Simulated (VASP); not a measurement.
Write the native input for VASP 6.6.1 that does the following.

```yaml
Task: relaxation of cell and atoms
Functional: LDA
Potentials_or_basis: VASP PAW LDA potentials, release 64 (I)
Cutoff: 500 eV
k_mesh: 13 × 13 × 13
Occupations: fermi-dirac, width 0.1 eV
Spin: no spin polarisation
Dipole_correction: no
Further_INCAR_settings: ALGO = Normal; EDIFF = 1e-07; IBRION = 2; EDIFFG = -0.005; NSW = 60; ISIF = 3
```

The structure of I lies in POSCAR:

```
I
1.0
    0.0000000000      2.5712815907      2.5712815907
    2.5712815907      0.0000000000      2.5712815907
    2.5712815907      2.5712815907      0.0000000000
I
1
Direct
    0.0000000000      0.0000000000      0.0000000000
```

One way to write it, as run:

INCAR

```
SYSTEM = I
ALGO     = Normal         ! electronic algorithm
EDIFF    = 1E-7           ! SCF threshold, eV
EDIFFG   = -0.005         ! ionic threshold
ENCUT    = 500            ! plane-wave cutoff, eV
GGA_COMPAT= .False.      
IBRION   = 2              ! ionic algorithm
ISIF     = 3              ! what is computed and relaxed
ISMEAR   = -1             ! smearing method
LASPH    = .True.         ! aspherical terms in the spheres
LCHARG   = .False.        ! write CHGCAR
LREAL    = .False.        ! projectors in reciprocal space
LWAVE    = .False.        ! write WAVECAR
NELM     = 120            ! most SCF steps
NELMIN   = 4            
NSW      = 60             ! ionic steps
PREC     = Accurate       ! precision mode
SIGMA    = 0.1            ! smearing width, eV
```

KPOINTS

```
k-points
0
Gamma
  13 13 13
  0 0 0
```

Potentials or basis: VASP PAW LDA potentials, release 64 (I).

The run is started by

```bash
$ cat potpaw_LDA.64/I/POTCAR > POTCAR
$ mpirun -np 1 vasp_std > vasp.out
```

Results of the run:

```json
{
  "Relaxed volume": "31.05 Å³/atom",
  "Relaxed cell": "a = 3.528 Å, b = 3.528 Å, c = 3.528 Å, α = 60.00°, β = 60.00°, γ = 60.00°",
  "Space group after relaxing (to 0.1 Å)": "Fm-3m (No. 225)",
  "Energy gained by relaxing": "27.3 meV/atom",
  "Ionic steps": "3",
  "Pressure after relaxing": "0.0 GPa",
  "Band gap on the k mesh": "zero (an odd number of electrons rules out a gap without spin polarisation)"
}
```

Caveat: spin-orbit coupling is left out, which moves the levels of the heavy elements; an odd number of electrons without spin polarisation forces a metal; a magnetic or distorted state may lie lower.

Wall time 89 s on 1 thread of Intel(R) Xeon(R) Processor (Emerald Rapids) (shared host), peak memory 0.16 GiB.
